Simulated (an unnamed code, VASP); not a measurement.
## TaRu: VASP beside the unnamed code

INCAR

```
PREC     = Accurate       # precision mode
ENCUT    = 560            # plane-wave cutoff, eV
EDIFF    = 1E-6           # SCF threshold, eV
ISMEAR   = 0              # smearing method
SIGMA    = 0.15           # smearing width, eV
LREAL    = False          # projectors in reciprocal space
LASPH    = True           # aspherical terms in the spheres
NELM     = 120            # most SCF steps
ALGO     = Normal         # electronic algorithm
ISIF     = 2              # what is computed and relaxed
LWAVE    = False          # write WAVECAR
LCHARG   = True           # write CHGCAR
GGA      = CA             # functional
LELF     = True           # ELF
LVHAR    = True         
NBANDS   = 22             # bands
GGA_COMPAT= False
```

The input KPOINTS:

```
regular mesh
0
Gamma
  18 18 12
```

The input POSCAR:

```
TaRu
1.0
    1.6210395600     -2.3416130000      0.0000000000
    1.6210395600      2.3416130000      0.0000000000
    0.0000000000      0.0000000000      4.1624230000
Ta Ru
1 1
Direct
    0.5000000000      0.5000000000      0.5000000000
    0.0000000000      0.0000000000      0.0000000000
```

Input for the unnamed code:

```yaml
crystal:
  lattice:
    - [1.62103956, -2.341613, 0.0]
    - [1.62103956, 2.341613, 0.0]
    - [0.0, 0.0, 4.162423]
  atoms:
    - { symbol: Ta, position: [0.5, 0.5, 0.5] }
    - { symbol: Ru, position: [0.0, 0.0, 0.0] }
basis:
  ecutwfc: 420
kpoints:
  mp_grid: { grid: [18, 18, 12] }
hamiltonian:
  xc: lda
scf:
  occupations: { method: gaussian, width: 0.15 }
output:
  forces: true
  stress: true
  eigenvalues: true
```

Change from the starting cell: strain -0.0200 x Voigt [1, 0, 0, 0, 0, 0], atoms carried along.

Alike in both runs: task single point; functional LDA; k mesh 18 × 18 × 12; occupations gaussian, width 0.15 eV; no spin polarisation.

|  | VASP | unnamed code |
| --- | --- | --- |
| version | VASP 6.6.1 | unnamed code |
| potentials or method | VASP PAW LDA potentials, release 64 (Ta_sv_GW, Ru_sv) | scalar-relativistic, plane waves, PAW |
| plane-wave cutoff (eV) | 560 | 420 |
| valence electrons in the cell | 29 | 29 |

```tsv
	VASP	unnamed code	unnamed code less VASP
gap on the k mesh at the Fermi level (eV)	none	none	-
pressure (GPa)	-9.1	-9.3	-0.27
traceless stress, the component that is largest in VASP (GPa)	-2.45	-2.35	+0.099
```

LDA's correlation is that of Perdew and Zunger in VASP and of Perdew and Wang (1992) in the unnamed code. A gap of «none» marks a metal or a gap that the smearing closes.

Spin-orbit coupling is off throughout.

Run times:

|  | VASP | unnamed code |
| --- | --- | --- |
| wall time | not given | 15 s |
| run on | 1 core | 1 thread |
| processor | Intel Xeon Platinum 8259CL (Skylake/Cascade Lake) | not recorded |
| launch command | `mpirun -np 1 vasp_std > vasp.out` | `dft run input.yaml --threads 1 --pin off --max-ram 1228MiB --backend cpu --events-out ev --progress --plain --runs-dir out` |

Each time is that of a single run on a shared host, so it is rough. A run may also have computed things that aren't shown. The unnamed code was a development build. These times show the scale of the cost.
